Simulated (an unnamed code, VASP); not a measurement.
Two plane-wave programs on LiF

```
Li F
1.0
     2.02409   -1.50627    0.00000
     2.02409    1.50627    0.00000
    -1.50711    0.00000    4.33022
Li F
2 2
Direct
  0.49011 0.82239 0.64647
  0.82239 0.49011 0.14647
  0.17761 0.50989 0.85353
  0.50989 0.17761 0.35353
```

Alike in both runs: task relaxation of cell and atoms; functional PBE; k mesh 8 × 8 × 4; occupations gaussian, width 0.1 eV; no spin polarisation.

|  | VASP | unnamed code |
| --- | --- | --- |
| version | VASP 6.6.1 | unnamed code |
| potentials or method | VASP PAW PBE potentials, release 64 (Li_sv, F_h) | scalar-relativistic, plane waves, PAW |
| plane-wave cutoff (eV) | 910 | 420 |
| valence electrons in the cell | 20 | 20 |

|  | VASP | unnamed code | unnamed code less VASP |
| --- | --- | --- | --- |
| gap on the k mesh at the Fermi level, each at its own relaxed structure (eV) | 9.32 | 8.82 | -0.494 |
| relaxed volume (Å³/atom) | 7.69 | 8.41 | +0.714 |
| relaxed length of the cell vector where the two differ most in proportion (Å) | 2.726 | 2.871 | +0.1446 |

One of these differences is far larger than is usual between the two programs; its cause wasn't traced.

Noted on VASP's run: the cutoff is under 1.25 times that of the potentials, so the pressure is a little rough; the volume moved by over 15 %.

Cost of the runs:

|  | VASP | unnamed code |
| --- | --- | --- |
| wall time | not given | 45 s |
| run on | 1 core | 1 thread |
| processor | Intel Xeon Platinum 8175M (Skylake/Cascade Lake) | Arm Neoverse V2 |
| launch command | `mpirun -np 1 vasp_std > vasp.out` | `dft run input.yaml --threads 1 --pin off --max-ram 2560MiB --backend cpu --events-out ev --progress --plain --runs-dir out` |

Each run was timed once on a host shared with other jobs, which can slow it. The unnamed code's time covers its whole relaxation, of 14 steps. The unnamed code was a development build.
